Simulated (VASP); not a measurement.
Set up this calculation in VASP 6.6.1, as the native input.

```yaml
Task: relaxation of cell and atoms
Functional: PBE
Potentials_or_basis: VASP PAW PBE potentials, release 64 (Ti_sv)
Cutoff: 600 eV
k_mesh: 10 × 10 × 6
Occupations: fermi-dirac, width 0.05 eV
Spin: no spin polarisation
Dipole_correction: no
Further_INCAR_settings: ALGO = Normal; EDIFF = 1e-07; IBRION = 2; EDIFFG = -0.02; NSW = 80; ISIF = 3
```

The structure of Ti lies in POSCAR:

```
Ti
1.0
    2.9500000000      0.0000000000      0.0000000000
   -1.4750000000      2.5547749412      0.0000000000
    0.0000000000      0.0000000000      4.6800000000
Ti
2
Direct
    0.6666666667      0.3333333333      0.7500000000
    0.3333333333      0.6666666667      0.2500000000
```

One way to write it, as run:

INCAR

```
PREC = Accurate
ENCUT = 600
EDIFF = 1E-7
ISMEAR = -1
SIGMA = 0.05
LREAL = F
LASPH = T
NELM = 60
ALGO = Normal
ISIF = 3
LWAVE = F
LCHARG = F
GGA = PE
IBRION = 2
NSW = 80
EDIFFG = -0.02
```

KPOINTS

```
regular mesh
0
Gamma
  10 10 6
```

Potentials or basis: VASP PAW PBE potentials, release 64 (Ti_sv).

Command:

```sh
$ cat potpaw_PBE.64/Ti_sv/POTCAR > POTCAR
$ mpirun -np 1 vasp_std > vasp.out
```

It gave:

```json
{
 "Relaxed volume": "17.35 Å³/atom",
 "Relaxed cell": "a = 2.935 Å, b = 2.935 Å, c = 4.651 Å, α = 90.00°, β = 90.00°, γ = 120.00°",
 "Space group after relaxing (to 0.1 Å)": "P6_3/mmc (No. 194)",
 "Energy gained by relaxing": "1.5 meV/atom",
 "Ionic steps": "4",
 "Pressure after relaxing": "0.0 GPa",
 "Band gap on the k mesh": "zero (bands 12 and 13 overlap by 1.00 eV)"
}
```

It took 92 s on 1 thread of Intel(R) Xeon(R) Platinum 8259CL CPU @ 2.50GHz (Skylake/Cascade Lake) (shared host), peak memory 0.18 GiB.
